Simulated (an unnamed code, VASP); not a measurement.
## Two plane-wave programs on Bi

The input INCAR:

```
ALGO = Fast
EDIFF = 1E-6
ENCUT = 520
GGA = PS
ISIF = 2
ISMEAR = 0
LASPH = T
LCHARG = F
LREAL = F
LWAVE = F
NBANDS = 22
NELM = 60
PREC = Accurate
SIGMA = 0.15
```

The input KPOINTS:

```
k-points
0
Gamma
  12 12 4
```

POSCAR

```
Bi
1.0
    4.6751703087      0.0000000000      0.0000000000
   -2.3375851544      4.0488162543      0.0000000000
    0.0000000000      0.0000000000     11.4741300000
Bi
2
Direct
    0.3333333333      0.6666666667      0.2500000000
    0.6666666667      0.3333333333      0.7500000000
```

Input for the unnamed code:

```yaml
crystal:
  lattice:
    - [4.6751703087, 0.0, 0.0]
    - [-2.3375851544, 4.0488162543, 0.0]
    - [0.0, 0.0, 11.47413]
  atoms:
    - { symbol: Bi, position: [0.3333333333, 0.6666666667, 0.25] }
    - { symbol: Bi, position: [0.6666666667, 0.3333333333, 0.75] }
basis:
  ecutwfc: 420
kpoints:
  mp_grid: { grid: [12, 12, 4] }
hamiltonian:
  xc: pbesol
scf:
  occupations: { method: gaussian, width: 0.15 }
output:
  forces: true
  stress: true
  eigenvalues: true
```

Change from the starting cell: strain +0.030 along x and y, -0.030 along z, atoms carried along.

Alike in both runs: task single point; functional PBEsol; k mesh 12 × 12 × 4; occupations gaussian, width 0.15 eV; no spin polarisation.

|  | VASP | unnamed code |
| --- | --- | --- |
| version | VASP 6.6.1 | unnamed code |
| potentials or method | VASP PAW PBE potentials, release 64 (Bi_d) | scalar-relativistic, plane waves, PAW |
| plane-wave cutoff (eV) | 520 | 420 |
| valence electrons in the cell | 30 | 30 |

```tsv
	VASP	unnamed code	unnamed code less VASP
gap on the k mesh at the Fermi level (eV)	none	none	-
pressure (GPa)	-3.2	-3.2	+0.01
traceless stress, the component that is largest in VASP (GPa)	2.68	2.68	+0.002
```

VASP's potentials were made for PBE, not for PBEsol. A gap of «none» marks a metal or a gap that the smearing closes. With one functional, cell and mesh, what is left measures potentials, basis and numerics.

Neither program's run includes spin-orbit coupling.
